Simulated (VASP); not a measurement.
# Li3ZrN (P1) in VASP: single point with PBE

Aim: the single point of Li3ZrN with PBE.

Everything below comes from runs of VASP 6.6.1. Logs are shortened: lines on timing, memory, paths and dates and some standing lists are left out, and cuts for length are marked.

## 1. The cell of the first run

The typed cell holds 10 atoms: a = 3.606 Å, b = 4.336 Å, c = 9.496 Å, α = 89.87°, β = 79.09°, γ = 90.00°.

## 2. Single point, PBE

The input, INCAR:

```
PREC = Accurate ; ENCUT = 520
EDIFF = 1E-6 ; ISMEAR = 0
SIGMA = 0.1 ; LREAL = F
LASPH = T ; NELM = 100
ALGO = Normal ; ISIF = 2
LWAVE = F ; LCHARG = T
GGA = PE ; LELF = T
LVHAR = T ; NBANDS = 37
```

The input, KPOINTS:

```
regular mesh
0
Gamma
  6 4 2
```

The input, POSCAR:

```
Li3ZrN
1.0
    3.6063304851     -0.0192720116      0.0046790793
    0.0232394079      4.3344579426     -0.1155084169
    1.7862825531      0.2603673184      9.3226068354
Li Zr N
6 2 2
Direct
    0.4421228813      0.4524961774      0.9626171737
    0.6548244410      0.4491792729      0.5453854564
    0.7721456942      0.4495743667      0.3084583436
    0.0234355918      0.4479849469      0.8006187110
    0.3323960562      0.4505074814      0.1842898827
    0.5530979546      0.9494883332      0.7396303187
    0.8790639603      0.9510820653      0.0880620432
    0.2301454499      0.9492926892      0.3948414329
    0.2221971747      0.4491320153      0.4100927548
    0.8905707959      0.4512626519      0.0660038829
```

Potentials or basis: VASP PAW PBE potentials, release 64 (Li_sv, Zr_sv, N).

Launch:

```
$ cat potpaw_PBE.64/Li_sv/POTCAR potpaw_PBE.64/Zr_sv/POTCAR potpaw_PBE.64/N/POTCAR > POTCAR
$ mpirun -np 1 vasp_std > vasp.out
```

OUTCAR:

```text
PREC = Accurate
   ENCUT = 520
   EDIFF = 1E-6
   ISMEAR = 0
   LREAL = F
   LASPH = T
   NELM = 100
   ISIF = 2
   GGA = PE

 ion  position               nearest neighbor table
   1  0.442  0.452  0.963-  10 2.04  10 2.04   5 2.07   4 2.35   4 2.35   7 3.05   7 3.05   7 3.05
                             7 3.06
   2  0.655  0.449  0.545-   3 2.21   8 3.15   8 3.15   8 3.15   8 3.15
   3  0.772  0.450  0.308-   9 2.03   9 2.04   5 2.14   5 2.15   2 2.21   8 2.93   8 2.93   8 2.93
                             8 2.94   7 2.99   7 2.99
   4  0.023  0.448  0.801-   1 2.35   1 2.35
   5  0.332  0.451  0.184-   1 2.07   9 2.11  10 2.11  10 2.12   3 2.14   3 2.15   8 2.92   8 2.93
                             7 2.96   7 2.96   7 2.96   7 2.96
   6  0.553  0.949  0.740-
   7  0.879  0.951  0.088-  10 2.18  10 2.18   5 2.96   5 2.96   5 2.96   5 2.96   3 2.99   3 2.99
                             1 3.05   1 3.05   1 3.05   1 3.06   8 3.37   8 3.39
   8  0.230  0.949  0.395-   9 2.17   9 2.17   5 2.92   5 2.93   3 2.93   3 2.93   3 2.93   3 2.94
                             2 3.15   2 3.15   2 3.15   2 3.15   7 3.37   7 3.39
   9  0.222  0.449  0.410-   3 2.03   3 2.04   5 2.11   8 2.17   8 2.17
  10  0.891  0.451  0.066-   1 2.04   1 2.04   5 2.11   5 2.12   7 2.18   7 2.18

  LATTYP: Found a triclinic cell.
 ALAT       =     9.4981340429
 B/A-ratio  =     0.3796940534
 C/A-ratio  =     0.4565169339
 COS(alpha) =     0.0000169600
 COS(beta)  =     0.0022700060
 COS(gamma) =     0.1905032374

  Lattice vectors:

 A1 = (   1.8200479320,  -0.2796393300,  -9.3179277561)
 A2 = (   3.6063304851,  -0.0192720116,   0.0046790793)
 A3 = (  -0.0232394079,  -4.3344579426,   0.1155084169)

Analysis of symmetry for initial positions (statically):
=====================================================================
 Subroutine PRICEL returns:
 Original cell was already a primitive cell.

 Routine SETGRP: Setting up the symmetry group for a
 triclinic supercell.

 Subroutine GETGRP returns: Found  1 space group operations
 (whereof  1 operations were pure point group operations)
 out of a pool of  2 trial point group operations.

The static configuration has the point symmetry C_1 .

Analysis of symmetry for dynamics (positions and initial velocities):
=====================================================================
 Subroutine PRICEL returns:
 Original cell was already a primitive cell.

 Routine SETGRP: Setting up the symmetry group for a
 triclinic supercell.

 Subroutine GETGRP returns: Found  1 space group operations
 (whereof  1 operations were pure point group operations)
 out of a pool of  2 trial point group operations.

The dynamic configuration has the point symmetry C_1 .

 Subroutine INISYM returns: Found  1 space group operations
 (whereof  1 operations are pure point group operations),
 and found     1 'primitive' translations

----------------------------------------------------------------------------------------

                                     Primitive cell

  volume of cell :     145.8066

  direct lattice vectors                    reciprocal lattice vectors
     3.606330485 -0.019272012  0.004679079     0.277343513 -0.002900983 -0.053060111
     0.023239408  4.334457943 -0.115508417     0.001240572  0.230524798 -0.006675937
     1.786282553  0.260367318  9.322606835    -0.000123830  0.002857691  0.107210050

  length of vectors
     3.606385014  4.336059031  9.495767200     0.282388412  0.230624781  0.107248201

  position of ions in fractional coordinates (direct lattice)
     0.442122881  0.452496177  0.962617174
     0.654824441  0.449179273  0.545385456
     0.772145694  0.449574367  0.308458344
     0.023435592  0.447984947  0.800618711
     0.332396056  0.450507481  0.184289883
     0.553097955  0.949488333  0.739630319
     0.879063960  0.951082065  0.088062043
     0.230145450  0.949292689  0.394841433
     0.222197175  0.449132015  0.410092755
     0.890570796  0.451262652  0.066003883

  ion indices of the primitive-cell ions
   primitive index   ion index
                 1           1
                 2           2
                 3           3
                 4           4
                 5           5
                 6           6
                 7           7
                 8           8
                 9           9
                10          10

----------------------------------------------------------------------------------------

 KPOINTS: regular mesh

Automatic generation of k-mesh.
 Grid dimensions read from file:
 generate k-points for:    6    4    2

 Generating k-lattice:

  Cartesian coordinates                     Fractional coordinates (reciprocal lattice)
     0.046223919 -0.000483497 -0.008843352     0.166666667 -0.000000000  0.000000000
     0.000310143  0.057631200 -0.001668984    -0.000000000  0.250000000 -0.000000000
    -0.000061915  0.001428845  0.053605025     0.000000000  0.000000000  0.500000000

  Length of vectors
     0.047064735  0.057656195  0.053624100

  Shift w.r.t. Gamma in fractional coordinates (k-lattice)
     0.000000000  0.000000000  0.000000000

 Subroutine IBZKPT returns following result:
 ===========================================

 Found     28 irreducible k-points:

 Following reciprocal coordinates:
            Coordinates               Weight
  0.000000  0.000000  0.000000      1.000000
  0.166667  0.000000 -0.000000      2.000000
  0.333333 -0.000000 -0.000000      2.000000
  0.500000  0.000000 -0.000000      1.000000
 -0.000000  0.250000 -0.000000      2.000000
  0.166667  0.250000  0.000000      2.000000
[... 16 lines left out ...]
 -0.333333  0.250000  0.500000      2.000000
 -0.166667  0.250000  0.500000      2.000000
 [... further k-points ...]
   k-points           NKPTS =     28   k-points in BZ     NKDIM =     28   number of bands    NBANDS=     37
   number of dos      NEDOS =    301   number of ions     NIONS =     10
   total plane-waves  NPLWV =  64512
   dimension x,y,z NGX =    28 NGY =   32 NGZ =   72
   dimension x,y,z NGXF=    56 NGYF=   64 NGZF=  144
   ions per type =               6   2   2
   NGX,Y,Z   is equivalent  to a cutoff of  12.91, 12.27, 12.61 a.u.
   NGXF,Y,Z  is equivalent  to a cutoff of  25.81, 24.54, 25.21 a.u.
 SYSTEM =  unknown system
   PREC   = accura    normal or accurate (medium, high low for compatibility)
   ISTART =      0    job   : 0-new  1-cont  2-samecut
   ICHARG =      2    charge: 1-file 2-atom 10-const
   ISPIN  =      1    spin polarized calculation?
   LNONCOLLINEAR =      F non collinear calculations
   LSORBIT =      F    spin-orbit coupling
   LASPH  =      T    aspherical Exc in radial PAW
   ENCUT  =  520.0 eV  38.22 Ry    6.18 a.u.   6.71  8.06 17.66*2*pi/ulx,y,z
   NELM   =    100;   NELMIN=  2; NELMDL= -5     # of ELM steps
   EDIFF  = 0.1E-05   stopping-criterion for ELM
   LREAL  =      F    real-space projection
   EDIFFG = 0.1E-04   stopping-criterion for IOM
   NSW    =      0    number of steps for IOM
   IBRION =     -1    ionic relax: 0-MD 1-quasi-New 2-CG
   NFREE  =      0    steps in history (QN), initial steepest desc. (CG)
   ISIF   =      2    stress and relaxation
   ISYM   =      2    0-nonsym 1-usesym 2-fastsym
   POTIM  = 0.5000    time-step for ionic-motion
   TEBEG  =    0.0;   TEEND  =   0.0 temperature during run
   PSTRESS=    0.0 pullay stress
   NELECT =      52.0000    total number of electrons
   NUPDOWN=      -1.0000    fix difference up-down
   EMIN   =  10.00;   EMAX   =-10.00  energy-range for DOS
   EFERMI =   0.00;   METHOD = LEGACY
   ISMEAR =     0;   SIGMA  =   0.10  broadening in eV -4-tet -1-fermi 0-gaus
   EFERMI_NEDOS =   21; number of points for ismear=-14 and -15
   IALGO  =     38    algorithm
   IMIX   =      4    mixing-type and parameters
     AMIX     =   0.40;   BMIX     =  1.00
     AMIX_MAG =   1.60;   BMIX_MAG =  1.00
  volume/ion in A,a.u.               =      14.58        98.40
  Fermi-wavevector in a.u.,A,eV,Ry     =   1.160959  2.193894 18.338281  1.347826
  Thomas-Fermi vector in A             =   2.297536
   LORBIT       =      0    0 simple, 1 ext, 2 COOP (PROOUT), +10 PAW based schemes
   GGA     = PE    functional components
   LHFCALC =     F    Hartree Fock is set to
   AEXX    =    0.0000 exact exchange contribution
   IVDW    =     0    specifies the selected vdW correction
   LEPSILON=     F    determine dielectric tensor
   LRPA    =     F    only Hartree local field effects (RPA)
 non-spin polarized calculation
 Gauss-broadening in eV      SIGMA  =   0.10
  energy-cutoff  :      520.00
  volume of cell :      145.81
 maximum number of plane-waves:      3954
   NGX = 13   NGY = 17   NGZ = 35

 number of electron      52.0000006 magnetization

 Free energy of the ion-electron system (eV)
  ---------------------------------------------------
  ext. energy  EPLUGINS =         0.00000000
  ---------------------------------------------------
  free energy    TOTEN  =       -49.01454285 eV

  energy without entropy =      -48.98589980  energy(sigma->0) =      -49.00022133

 E-fermi :   4.2245     XC(G=0):  -9.2487

 val. band max:        4.2114848071   @ k =   0.5000   0.2500   0.5000
 cond. band min:       4.2672861301   @ k =  -0.0000   0.2500  -0.0000
 fundamental gap:      0.0558013230
 Fermi energy:         4.2244855268

 k-point     1 :       0.0000    0.0000    0.0000
  band No.  band energies     occupation
      1     -44.5079      2.00000
      2     -44.4464      2.00000
      3     -42.4241      2.00000
      4     -42.0101      2.00000
      5     -41.5192      2.00000
      6     -41.4575      2.00000
[... 29 lines left out ...]
     36       8.9616      0.00000
     37       9.8751      0.00000
[... 918 lines left out ...]
     36       8.5405      0.00000
     37       9.0268      0.00000

 [... further k-points ...]

------------------------ aborting loop because EDIFF is reached ----------------------------------------

  FORCE on cell =-STRESS in cart. coord.  units (eV):
  Direction    XX          YY          ZZ          XY          YZ          ZX
  --------------------------------------------------------------------------------------
  -------------------------------------------------------------------------------------
  Total       -0.1078739     -0.0711005      0.0614817      0.0016133     -0.0001665     -0.0002460
  in kB       -1.1853584     -0.7812784      0.6755837      0.0177281     -0.0018296     -0.0027027
  external PRESSURE =      -0.4303510 kB  Pullay stress =       0.0000000 kB

 VOLUME and BASIS-vectors are now :
 -----------------------------------------------------------------------------
  energy-cutoff  :      520.00
  volume of cell :      145.81
      direct lattice vectors                 reciprocal lattice vectors
     3.606330485 -0.019272012  0.004679079     0.277343513 -0.002900983 -0.053060111
     0.023239408  4.334457943 -0.115508417     0.001240572  0.230524798 -0.006675937
     1.786282553  0.260367318  9.322606835    -0.000123830  0.002857691  0.107210050

 POSITION                                       TOTAL-FORCE (eV/Angst)
 -----------------------------------------------------------------------------------
      3.32446      2.20344      8.92390         0.000610     -0.001462     -0.006869
      3.34616      2.07633      5.03559         0.000217      0.000010     -0.020028
      3.34605      2.01409      2.82732        -0.000408      0.002112      0.001009
      1.52506      2.14978      7.41222         0.000473      0.000318      0.006942
      1.53839      1.99428      1.66758         0.000240     -0.001105     -0.002472
      3.33791      4.29743      6.78820        -0.001197     -0.002136      0.007819
      3.34960      4.12841      0.71522         0.002074     -0.001327      0.003074
      1.55734      4.21304      3.57238        -0.001803      0.003340      0.003931
      1.54430      2.04924      3.77229        -0.001394      0.002901      0.004522
      3.34008      1.95600      0.56737         0.001188     -0.002650      0.002072
 -----------------------------------------------------------------------------------
    total drift:                                0.000617     -0.000388      0.000248

  FREE ENERGIE OF THE ION-ELECTRON SYSTEM (eV)
  ---------------------------------------------------
  free  energy   TOTEN  =       -49.0145428518 eV

  energy  without entropy=      -48.9858998013  energy(sigma->0) =      -49.00022133
```

Wall time 81 s (1 thread of Intel Xeon 6975P-C (Granite Rapids), shared host); peak memory 0.3 GiB.

What came out:

```yaml
Free_energy: -49.0145 eV
Largest_force: 0.020 eV/Å
Band_gap_on_the_k_mesh: zero (bands 26 and 27 overlap by 0.40 eV)
```

Forces in eV/Å, atoms in the order of the input:
```
Li   0.001 -0.001 -0.007
Li   0.000  0.000 -0.020
Li   0.000  0.002  0.001
Li   0.000  0.000  0.007
Li   0.000 -0.001 -0.002
Li  -0.001 -0.002  0.008
Zr   0.002 -0.001  0.003
Zr  -0.002  0.003  0.004
N   -0.001  0.003  0.005
N    0.001 -0.003  0.002
```

Caveat: the k points lie up to 0.36 Å⁻¹ apart; the cutoff is under 1.25 times the usual one of these potentials, so pressure, stress and relaxed cells hold a basis-set (Pulay) error.

The gap in the log of VASP goes by the Fermi energy; the results here count the filled bands.